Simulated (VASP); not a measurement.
Runs of VASP 6.6.1 on ZrO2. The structure is that of space group Fm-3m (No. 225), or close to it. The cells are those of the table. 

| cell | gap on the mesh (eV) | pressure (GPa) |
| --- | --- | --- |
| a = 3.720, b = 3.720, c = 3.750 Å, angles 59.7, 59.7, 60.5°, 3 atoms | 2.88 | -17.8 |
| a = 3.740, b = 3.740, c = 3.710 Å, angles 60.3, 60.3, 59.5°, 3 atoms | 2.93 | -17.8 |
| a = 3.711, b = 3.711, c = 3.770 Å, angles 59.5, 59.5, 61.1°, 3 atoms | 2.71 | -17.8 |
| a = 3.746, b = 3.746, c = 3.624 Å, angles 61.1, 61.1, 57.9°, 3 atoms | (c) | -14.0 |
| a = 3.762, b = 3.762, c = 3.671 Å, angles 60.8, 60.8, 58.4°, 3 atoms | (b) | -17.8 |
| a = 3.723, b = 3.723, c = 3.663 Å, angles 60.5, 60.5, 58.9°, 3 atoms | (a) | -14.1 |
| a = 3.684, b = 3.684, c = 3.742 Å, angles 59.5, 59.5, 61.1°, 3 atoms | 2.76 | -14.1 |

Alike in all rows: task single point; level PBE; potentials or basis VASP PAW PBE potentials, release 64 (Zr_sv, O); no spin polarisation; k mesh 8 × 8 × 8; cutoff (eV) 600; smearing gaussian 0.05 eV.

**Question.** Fill in the values left out.

**Answer.** (a) 2.85; (b) 2.64; (c) 2.52.

A k mesh can miss the band edges, and the runs leave out spin-orbit coupling on Zr.

Time and hardware: 7 timed runs behind this (PBE single point; inputs of 3 atoms) needed 44 to 77 s of wall time each (median 71 s), on one MPI rank of Intel Xeon Platinum 8488C (Sapphire Rapids). Launch command: `mpirun -np 1 vasp_std > vasp.out`. The hosts were shared with other jobs, which can slow a run.
